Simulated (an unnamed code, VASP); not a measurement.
**Ge2Sb2Te5 in VASP and in the unnamed code**

```
CELL_PARAMETERS angstrom
4.19384 0.00000 0.00000
-2.09692 3.63197 0.00000
0.00000 0.00000 17.78713
ATOMIC_POSITIONS crystal
Ge 0.33333 0.66667 0.44326
Ge 0.66667 0.33333 0.55674
Sb 0.33333 0.66667 0.11322
Sb 0.66667 0.33333 0.88678
Te 0.00000 0.00000 0.00000
Te 0.33333 0.66667 0.79009
Te 0.66667 0.33333 0.20991
Te 0.00000 0.00000 0.36225
Te 0.00000 0.00000 0.63775
```

Alike in both runs: task single point; functional PBE; k mesh 10 × 10 × 2; occupations gaussian, width 0.05 eV; no spin polarisation.

|  | VASP | unnamed code |
| --- | --- | --- |
| version | VASP 6.6.1 | unnamed code |
| potentials or method | VASP PAW PBE potentials, release 64 (Ge_d, Sb, Te) | scalar-relativistic, plane waves, PAW |
| plane-wave cutoff (eV) | 500 | 420 |
| valence electrons in the cell | 68 | 138 |

```csv
,VASP,unnamed code,unnamed code less VASP
rms of the force components (eV/Å),0.102,0.095,-0.0072
```

Atom by atom the forces differ by 0.013 eV/Å (rms over components). With one functional, cell and mesh, what is left measures potentials, basis and numerics. VASP's potentials hold 68 valence electrons a cell and the unnamed code's 138, so a difference there can come from the potentials and not from the codes.

Spin-orbit coupling is off throughout.

Cost of the runs:

|  | VASP | unnamed code |
| --- | --- | --- |
| wall time | not given | 5.4 s |
| run on | 1 core | 5 threads |
| processor | virtual AMD Turin | Intel Xeon at 2.3 GHz |
| launch command | `mpirun -np 1 vasp_std > vasp.out` | `dft run input.yaml --threads 5 --pin off --max-ram 8192MiB --backend cpu --events-out ev --progress --plain --runs-dir out` |

Each time is that of a single run on a shared host, so it is rough. A time includes anything else that the run computed. The unnamed code was a development build.
